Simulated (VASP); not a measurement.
## PtS2: single point with PBE+D3(BJ)

System: PtS2, a slab with vacuum.

```
S Pt
1.0
     3.54144    0.00000    0.00000
    -1.77072    3.06698    0.00000
     0.00000    0.00000   22.46716
S Pt
4 2
Direct
  0.66667 0.33333 0.20029
  0.33333 0.66667 0.31083
  0.33333 0.66667 0.52181
  0.00000 0.00000 0.63235
  0.00000 0.00000 0.25556
  0.66667 0.33333 0.57708
```

```json
{"Program": "VASP 6.6.1", "Task": "single point", "Functional": "PBE", "Dispersion": "D3(BJ)", "Potentials or basis": "VASP PAW PBE potentials, release 64 (S, Pt)", "Cutoff": "400 eV", "k mesh": "9 × 9 × 1", "Occupations": "gaussian, width 0.05 eV", "Spin": "no spin polarisation", "Dipole correction": "yes", "Further INCAR settings": "ALGO = Normal; EDIFF = 1e-06; NBANDS = 31; NELMDL = -8"}
```

```yaml
Largest_force: 0.038 eV/Å
Band_gap_on_the_k_mesh: 1.76 eV (least direct gap 1.83 eV)
Dispersion_energy_per_atom: -0.292 eV
```

Forces on the atoms (eV/Å):
```
S    0.000  0.000  0.038
S    0.000  0.000  0.004
S    0.000  0.000 -0.004
S    0.000  0.000 -0.038
Pt   0.000  0.000  0.024
Pt   0.000  0.000 -0.024
```

Levels at points of the mesh, in eV from the valence-band top:
```
           k point  band 18  band 19  band 20  band 21  band 22  band 23  band 24  band 25  band 26  band 27
(0.00, 0.00, 0.00)    -0.61    -0.24    -0.24    -0.23    -0.23     3.24     3.24     3.24     3.24     5.32
```

It used 140 s of CPU time on 1 thread of Intel Xeon 8481C (shared host).

Caveat: three body term missing; spin-orbit coupling is left out, which moves the levels of the heavy elements.
